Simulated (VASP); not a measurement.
# Pt (R-3m) in VASP: single point with PBEsol

Aim: the single point of Pt with PBEsol.

Program: VASP 6.6.1. These are calculated values, not measurements. Logs are shortened: lines on timing, memory, paths and dates and some standing lists are left out, and cuts for length are marked.

## Step 1: The cell of the first run

Symmetry: R-3m, No. 166, trigonal system. The conventional cell has a = 2.744 Å, b = 2.744 Å, c = 6.869 Å, α = 90.00°, β = 90.00°, γ = 120.00°. Within 3.6 Å of Pt (site symmetry -3m) lie 12 Pt at 2.74 to 2.78 Å.

## Step 2: Single point, PBEsol

INCAR

```
SYSTEM = Pt
PREC = Accurate
ENCUT = 500
EDIFF = 1E-6
ISMEAR = 0
SIGMA = 0.1
LREAL = .FALSE.
LASPH = .TRUE.
NELM = 120
ALGO = Normal
ISIF = 2
LWAVE = .FALSE.
LCHARG = .FALSE.
GGA = PS
NBANDS = 11
GGA_COMPAT = .FALSE.
```

KPOINTS

```
regular mesh
0
G
  15 15 15
  0 0 0
```

POSCAR

```
Pt
1.0
    2.7439667418      0.0000000000      0.0000000000
   -1.3719833709      2.3763449055      0.0000000000
    1.3719833709      0.7921149685      2.2895062357
Pt
1
Direct
    0.0000000000      0.0000000000      0.0000000000
```

Potentials or basis: VASP PAW PBE potentials, release 64 (Pt).

On the command line:

```console
cat potpaw_PBE.64/Pt/POTCAR > POTCAR
mpirun -np 1 vasp_std > vasp.out
```

OUTCAR:

```text
SYSTEM = Pt
   PREC = Accurate
   ENCUT = 500
   EDIFF = 1E-6
   ISMEAR = 0
   LREAL = .FALSE.
   LASPH = .TRUE.
   NELM = 120
   ISIF = 2
   GGA = PS

 ion  position               nearest neighbor table
   1  0.000  0.000  0.000-

  LATTYP: Found a trigonal (rhomboedric) cell.
 ALAT       =     2.7841737188
 COS(alpha) =     0.5143369852

  Lattice vectors:

 A1 = (  -0.0000000000,  -1.5842299370,   2.2895062357)
 A2 = (   1.3719833709,   0.7921149685,   2.2895062357)
 A3 = (  -1.3719833709,   0.7921149685,   2.2895062357)

Analysis of symmetry for initial positions (statically):
=====================================================================
 Subroutine PRICEL returns:
 Original cell was already a primitive cell.

 Routine SETGRP: Setting up the symmetry group for a
 trigonal (rhombohedral) supercell.

 Subroutine GETGRP returns: Found 12 space group operations
 (whereof 12 operations were pure point group operations)
 out of a pool of 12 trial point group operations.

The static configuration has the point symmetry D_3d.

Analysis of symmetry for dynamics (positions and initial velocities):
=====================================================================
 Subroutine PRICEL returns:
 Original cell was already a primitive cell.

 Routine SETGRP: Setting up the symmetry group for a
 trigonal (rhombohedral) supercell.

 Subroutine GETGRP returns: Found 12 space group operations
 (whereof 12 operations were pure point group operations)
 out of a pool of 12 trial point group operations.

The dynamic configuration has the point symmetry D_3d.

 Subroutine INISYM returns: Found 12 space group operations
 (whereof 12 operations are pure point group operations),
 and found     1 'primitive' translations

----------------------------------------------------------------------------------------

                                     Primitive cell

  volume of cell :      14.9290

  direct lattice vectors                    reciprocal lattice vectors
     2.743966742  0.000000000  0.000000000     0.364435904  0.210407167 -0.291183599
    -1.371983371  2.376344905  0.000000000     0.000000000  0.420814335 -0.145591800
     1.371983371  0.792114968  2.289506236     0.000000000  0.000000000  0.436775399

  length of vectors
     2.743966742  2.743966742  2.784173719     0.511734885  0.445288307  0.436775399

  position of ions in fractional coordinates (direct lattice)
     0.000000000  0.000000000  0.000000000

  ion indices of the primitive-cell ions
   primitive index   ion index
                 1           1

----------------------------------------------------------------------------------------

 KPOINTS: regular mesh

Automatic generation of k-mesh.
 Grid dimensions read from file:
 generate k-points for:   15   15   15

 Generating k-lattice:

  Cartesian coordinates                     Fractional coordinates (reciprocal lattice)
     0.024295727  0.014027144 -0.019412240     0.066666667  0.000000000  0.000000000
     0.000000000  0.028054289 -0.009706120     0.000000000  0.066666667  0.000000000
     0.000000000  0.000000000  0.029118360     0.000000000  0.000000000  0.066666667

  Length of vectors
     0.034115659  0.029685887  0.029118360

  Shift w.r.t. Gamma in fractional coordinates (k-lattice)
     0.000000000  0.000000000  0.000000000

 Subroutine IBZKPT returns following result:
 ===========================================

 Found    344 irreducible k-points:

 Following reciprocal coordinates:
            Coordinates               Weight
  0.000000  0.000000  0.000000      1.000000
  0.066667  0.000000 -0.000000      6.000000
  0.133333  0.000000 -0.000000      6.000000
  0.200000  0.000000 -0.000000      6.000000
  0.266667  0.000000 -0.000000      6.000000
  0.333333  0.000000  0.000000      6.000000
[... 16 lines left out ...]
  0.400000  0.133333  0.000000     12.000000
 -0.066667  0.133333  0.000000      6.000000
 [... further k-points ...]
   k-points           NKPTS =    344   k-points in BZ     NKDIM =    344   number of bands    NBANDS=     11
   number of dos      NEDOS =    301   number of ions     NIONS =      1
   total plane-waves  NPLWV =   8000
   dimension x,y,z NGX =    20 NGY =   20 NGZ =   20
   dimension x,y,z NGXF=    40 NGYF=   40 NGZF=   40
   ions per type =               1
   NGX,Y,Z   is equivalent  to a cutoff of  12.12, 12.12, 11.94 a.u.
   NGXF,Y,Z  is equivalent  to a cutoff of  24.23, 24.23, 23.88 a.u.
 SYSTEM =  Pt
   PREC   = accura    normal or accurate (medium, high low for compatibility)
   ISTART =      0    job   : 0-new  1-cont  2-samecut
   ICHARG =      2    charge: 1-file 2-atom 10-const
   ISPIN  =      1    spin polarized calculation?
   LNONCOLLINEAR =      F non collinear calculations
   LSORBIT =      F    spin-orbit coupling
   LASPH  =      T    aspherical Exc in radial PAW
   ENCUT  =  500.0 eV  36.75 Ry    6.06 a.u.   5.00  5.00  5.08*2*pi/ulx,y,z
   NELM   =    120;   NELMIN=  2; NELMDL= -5     # of ELM steps
   EDIFF  = 0.1E-05   stopping-criterion for ELM
   LREAL  =      F    real-space projection
   EDIFFG = 0.1E-04   stopping-criterion for IOM
   NSW    =      0    number of steps for IOM
   IBRION =     -1    ionic relax: 0-MD 1-quasi-New 2-CG
   NFREE  =      0    steps in history (QN), initial steepest desc. (CG)
   ISIF   =      2    stress and relaxation
   ISYM   =      2    0-nonsym 1-usesym 2-fastsym
   POTIM  = 0.5000    time-step for ionic-motion
   TEBEG  =    0.0;   TEEND  =   0.0 temperature during run
   PSTRESS=    0.0 pullay stress
   NELECT =      10.0000    total number of electrons
   NUPDOWN=      -1.0000    fix difference up-down
   EMIN   =  10.00;   EMAX   =-10.00  energy-range for DOS
   EFERMI =   0.00;   METHOD = LEGACY
   ISMEAR =     0;   SIGMA  =   0.10  broadening in eV -4-tet -1-fermi 0-gaus
   EFERMI_NEDOS =   21; number of points for ismear=-14 and -15
   IALGO  =     38    algorithm
   IMIX   =      4    mixing-type and parameters
     AMIX     =   0.40;   BMIX     =  1.00
     AMIX_MAG =   1.60;   BMIX_MAG =  1.00
  volume/ion in A,a.u.               =      14.93       100.75
  Fermi-wavevector in a.u.,A,eV,Ry     =   1.432402  2.706846 27.916083  2.051774
  Thomas-Fermi vector in A             =   2.552033
   LORBIT       =      0    0 simple, 1 ext, 2 COOP (PROOUT), +10 PAW based schemes
   GGA     = PS    functional components
   LHFCALC =     F    Hartree Fock is set to
   AEXX    =    0.0000 exact exchange contribution
   IVDW    =     0    specifies the selected vdW correction
   LEPSILON=     F    determine dielectric tensor
   LRPA    =     F    only Hartree local field effects (RPA)
 non-spin polarized calculation
 Gauss-broadening in eV      SIGMA  =   0.10
  energy-cutoff  :      500.00
  volume of cell :       14.93
 maximum number of plane-waves:       387
   NGX =  9   NGY =  9   NGZ = 11

 number of electron      10.0000000 magnetization

 Free energy of the ion-electron system (eV)
  ---------------------------------------------------
  ext. energy  EPLUGINS =         0.00000000
  ---------------------------------------------------
  free energy    TOTEN  =        -6.96406890 eV

  energy without entropy =       -6.95627707  energy(sigma->0) =       -6.96017299

 E-fermi :  11.3088     XC(G=0): -13.6871

 val. band max:       11.3018181516   @ k =   0.2000   0.3333   0.0000
 cond. band min:      11.3108686643   @ k =   0.0000   0.4000   0.1333
 fundamental gap:      0.0090505127
 Fermi energy:        11.3087568426

 k-point     1 :       0.0000    0.0000    0.0000
  band No.  band energies     occupation
      1       0.8809      2.00000
      2       7.2522      2.00000
      3       7.5058      2.00000
      4       7.5058      2.00000
      5       9.6533      2.00000
      6       9.6533      2.00000
      7      25.8769      0.00000
      8      30.4446      0.00000
      9      31.1443      0.00000
     10      31.1443      0.00000
     11      36.2396      0.00000

 k-point     2 :       0.0667    0.0000   -0.0000
  band No.  band energies     occupation
      1       1.1222      2.00000
      2       7.2119      2.00000
      3       7.5123      2.00000
      4       7.6300      2.00000
      5       9.4731      2.00000
      6       9.7169      2.00000
      7      26.2595      0.00000
      8      30.1278      0.00000
      9      30.8442      0.00000
     10      31.2000      0.00000
     11      37.6991      0.00000

 k-point     3 :       0.1333    0.0000   -0.0000
  band No.  band energies     occupation
      1       1.8177      2.00000
      2       6.8237      2.00000
      3       7.8464      2.00000
      4       7.9981      2.00000
      5       8.9992      2.00000
      6       9.9002      2.00000
      7      27.3320      0.00000
      8      29.3288      0.00000
      9      30.6389      0.00000
     10      31.1141      0.00000
     11      38.7079      0.00000

 k-point     4 :       0.2000    0.0000   -0.0000
  band No.  band energies     occupation
      1       2.8533      2.00000
      2       6.2538      2.00000
      3       8.3728      2.00000
      4       8.5205      2.00000
      5       8.5935      2.00000
      6      10.1799      2.00000
      7      28.8061      0.00000
      8      28.9860      0.00000
      9      29.6975      0.00000
     10      30.1579      0.00000
     11      35.4392      0.00000
[... 239 lines left out ...]
 k-point    22 :       0.3333    0.1333   -0.0000
  band No.  band energies     occupation
      1       4.5876      2.00000
      2       5.0784      2.00000
      3       9.0206      2.00000
      4      10.1889      2.00000
      5      11.5298      0.00178
      6      13.2982      0.00000
      7      21.1017      0.00000
      8      24.3406      0.00000
      9      24.5574      0.00000
     10      31.5902      0.00000
     11      34.9363      0.00000

 k-point    23 :       0.4000    0.1333    0.0000
  band No.  band energies     occupation
      1       4.4296      2.00000
      2       4.8915      2.00000
      3       9.8071      2.00000
      4      10.7104      2.00000
      5      11.6047      0.00003
      6      14.9765      0.00000
      7      19.4717      0.00000
      8      22.5732      0.00000
      9      23.6090      0.00000
     10      32.1338      0.00000
     11      35.3922      0.00000

 k-point    24 :      -0.0667    0.1333    0.0000
  band No.  band energies     occupation
      1       1.3653      2.00000
      2       7.2561      2.00000
      3       7.4490      2.00000
      4       7.7446      2.00000
      5       9.4097      2.00000
      6       9.6660      2.00000
      7      26.6366      0.00000
      8      29.2888      0.00000
      9      30.8776      0.00000
     10      31.8572      0.00000
     11      38.0319      0.00000

 [... further k-points ...]

------------------------ aborting loop because EDIFF is reached ----------------------------------------

  FORCE on cell =-STRESS in cart. coord.  units (eV):
  Direction    XX          YY          ZZ          XY          YZ          ZX
  --------------------------------------------------------------------------------------
  -------------------------------------------------------------------------------------
  Total        0.2836553      0.2836553     -0.0417183     -0.0000000     -0.0000000      0.0000000
  in kB       30.4418753     30.4418753     -4.4772082     -0.0000000     -0.0000000      0.0000000
  external PRESSURE =      18.8021808 kB  Pullay stress =       0.0000000 kB

 VOLUME and BASIS-vectors are now :
 -----------------------------------------------------------------------------
  energy-cutoff  :      500.00
  volume of cell :       14.93
      direct lattice vectors                 reciprocal lattice vectors
     2.743966742  0.000000000  0.000000000     0.364435904  0.210407167 -0.291183599
    -1.371983371  2.376344905  0.000000000     0.000000000  0.420814335 -0.145591800
     1.371983371  0.792114968  2.289506236     0.000000000  0.000000000  0.436775399

 POSITION                                       TOTAL-FORCE (eV/Angst)
 -----------------------------------------------------------------------------------
      0.00000      0.00000      0.00000         0.000000      0.000000      0.000000
 -----------------------------------------------------------------------------------
    total drift:                               -0.000000      0.000000      0.000000

  FREE ENERGIE OF THE ION-ELECTRON SYSTEM (eV)
  ---------------------------------------------------
  free  energy   TOTEN  =        -6.9640689012 eV

  energy  without entropy=       -6.9562770730  energy(sigma->0) =       -6.96017299
```

Wall time 26 s (1 thread of Intel Xeon (Emerald Rapids), shared host); peak memory 0.17 GiB.

Results:

| Quantity | Value |
| --- | --- |
| Free energy | -6.9641 eV |
| Pressure | 1.9 GPa |
| Band gap on the k mesh | zero (bands 5 and 6 overlap by 2.23 eV) |

Levels at points of the mesh, in eV from the Fermi level:
```tsv
k point	band 3	band 4	band 5	band 6	band 7	band 8
(0.00, 0.00, 0.00)	-3.80	-3.80	-1.66	-1.66	14.57	19.14
```

Caveat: the PAW data sets were made with another functional, which shifts forces and pressure a little; spin-orbit coupling is left out, which moves the levels of the heavy elements.
